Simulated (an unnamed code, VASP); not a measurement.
# Ca3Zr3N2: VASP beside the unnamed code

INCAR

```
ALGO = Normal ; EDIFF = 1E-6
ENCUT = 600 ; GGA = PE
GGA_COMPAT = False ; ISIF = 2
ISMEAR = 0 ; LASPH = True
LCHARG = False ; LREAL = False
LWAVE = False ; NBANDS = 48
NELM = 120 ; PREC = Accurate
SIGMA = 0.2
```

The input KPOINTS:

```
k-points
0
Gamma
  6 6 2
```

The input POSCAR:

```
Ca3Zr3N2
1.0
    3.2939448866      0.0000000000      0.0000000000
    0.0000000000      3.2939448866      0.0000000000
    0.0000000000      0.0000000000     15.8708270221
Ca Zr N
3 3 2
Direct
    0.0000000000      0.0000000000      0.6988909285
    0.0000000000      0.0000000000      0.3011090715
    0.5000000000      0.5000000000      0.5000000000
    0.0000000000      0.0000000000      0.0000000000
    0.5000000000      0.5000000000      0.8603707387
    0.5000000000      0.5000000000      0.1396292613
    0.0000000000      0.0000000000      0.1457370666
    0.0000000000      0.0000000000      0.8542629334
```

Input for the unnamed code:

```yaml
crystal:
  lattice:
    - [3.2939448866, 0.0, 0.0]
    - [0.0, 3.2939448866, 0.0]
    - [0.0, 0.0, 15.8708270221]
  atoms:
    - { symbol: Ca, position: [0.0, 0.0, 0.6988909285] }
    - { symbol: Ca, position: [0.0, 0.0, 0.3011090715] }
    - { symbol: Ca, position: [0.5, 0.5, 0.5] }
    - { symbol: Zr, position: [0.0, 0.0, 0.0] }
    - { symbol: Zr, position: [0.5, 0.5, 0.8603707387] }
    - { symbol: Zr, position: [0.5, 0.5, 0.1396292613] }
    - { symbol: "N", position: [0.0, 0.0, 0.1457370666] }
    - { symbol: "N", position: [0.0, 0.0, 0.8542629334] }
basis:
  ecutwfc: 420
kpoints:
  mp_grid: { grid: [6, 6, 2] }
hamiltonian:
  xc: pbe
scf:
  occupations: { method: gaussian, width: 0.2 }
  lower_state_search: "off"
output:
  forces: true
  stress: true
  eigenvalues: true
```

Alike in both runs: task single point; functional PBE; k mesh 6 × 6 × 2; occupations gaussian, width 0.2 eV; no spin polarisation.

```csv
,VASP,unnamed code
version,VASP 6.6.1,unnamed code
potentials or method,"VASP PAW PBE potentials, release 64 (Ca_sv, Zr_sv, N)","scalar-relativistic, plane waves, PAW"
plane-wave cutoff (eV),600,420
valence electrons in the cell,76,76
```

```csv
,VASP,unnamed code,unnamed code less VASP
gap on the k mesh at the Fermi level (eV),none,none,-
pressure (GPa),0.1,0.0,-0.09
"traceless stress, the component that is largest in VASP (GPa)",-0.02,-0.06,-0.033
rms of the force components (eV/Å),0.009,0.006,-0.0030
```

Atom by atom the forces differ by 0.006 eV/Å (rms over components). A gap of «none» marks a metal or a gap that the smearing closes. With one functional, cell and mesh, what is left measures potentials, basis and numerics.

Run times:

|  | VASP | unnamed code |
| --- | --- | --- |
| wall time | not given | 11 s |
| run on | 1 core | 1 thread |
| processor | virtual AMD Turin | Intel Xeon at 2.7 GHz |
| launch command | `mpirun -np 1 vasp_std > vasp.out` | `dft run input.yaml --threads 1 --pin off --max-ram 2560MiB --backend cpu --events-out ev --progress --plain --runs-dir out` |

Each time is that of a single run on a host shared with other jobs, which can slow it. A time includes anything else that the run computed. The unnamed code was a development build.
